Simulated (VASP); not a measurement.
Input of a VASP 6.6.1 run:

INCAR

```
SYSTEM = MoS2
PREC = Accurate ; ENCUT = 400
EDIFF = 1E-6 ; ISMEAR = 0
SIGMA = 0.02 ; LREAL = .FALSE.
LASPH = .TRUE. ; NELM = 120
ALGO = Normal ; ISIF = 2
LWAVE = .FALSE. ; LCHARG = .FALSE.
LDIPOL = .TRUE. ; IDIPOL = 3
DIPOL = 0.5 0.5 0.500 ; GGA = PE
NBANDS = 49 ; GGA_COMPAT = .FALSE.
NELMDL = -8
```

KPOINTS

```
Automatic mesh
0
G
  12 12 1
  0 0 0
```

The input POSCAR:

```
MoS2
1.0
    3.1509144780      0.0000000000      0.0000000000
   -1.5754572390      2.7287719830      0.0000000000
    0.0000000000      0.0000000000     50.4851747210
S Mo
6 3
Direct
    0.3333333333      0.6666666667      0.3490389758
    0.3333333333      0.6666666667      0.4111202879
    0.6666666667      0.3333333333      0.4689898360
    0.6666666667      0.3333333333      0.5310101640
    0.3333333333      0.6666666667      0.5888797121
    0.3333333333      0.6666666667      0.6509610242
    0.6666666667      0.3333333333      0.3800949987
    0.3333333333      0.6666666667      0.5000000000
    0.6666666667      0.3333333333      0.6199050013
```

Potentials or basis: VASP PAW PBE potentials, release 64 (S, Mo_sv).

The run is started by

```console
$ cat potpaw_PBE.64/S/POTCAR potpaw_PBE.64/Mo_sv/POTCAR > POTCAR
$ mpirun -np 1 vasp_std > vasp.out
```

(1) What does it give for the largest force?

(2) Estimate the band gap on the k mesh.

Answers

(1) 0.109 eV/Å.

(2) 1.02 eV (least direct gap 1.73 eV).

Cost: the PBE single point behind this (9 atoms in its input) needed 11 min (wall time) on one MPI rank of virtual AMD Turin. The host was shared with other jobs, which can slow a run.
